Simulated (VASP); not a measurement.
Crystal: MgS.

```
CELL_PARAMETERS angstrom
0.00000 2.83312 2.83312
2.83312 0.00000 2.83312
2.83312 2.83312 0.00000
ATOMIC_POSITIONS crystal
S 0.25000 0.25000 0.25000
Mg 0.00000 0.00000 0.00000
```

Base run:

```yaml
Program: VASP 6.6.1
Functional: HSE06
Potentials_or_basis: VASP PAW PBE potentials, release 64 (S, Mg)
Cutoff: 520 eV
k_mesh: 6 × 6 × 6
Occupations: gaussian, width 0.01 eV
Spin: no spin polarisation
```

Its results: band gap on the k mesh 4.50 eV; pressure -0.3 GPa.

**Question.** The run is repeated on the same cell with these changes: functional from HSE06 to PBEsol; cutoff from 520 eV to 600 eV. What comes out?

**Answer.** Band gap on the k mesh 3.28 eV; pressure -0.5 GPa.

Caveats: the PAW data sets were made with another functional, which shifts forces and pressure a little.

A k mesh can miss the band edges.

Wall-clock times with 2 atoms in the input: PBEsol single point, 8.9 s; HSE06 single point, 8.6 min. They ran on one MPI rank of Intel Xeon (Emerald Rapids). Each time covers all that its run computed. The hosts were shared, so the times are rough.
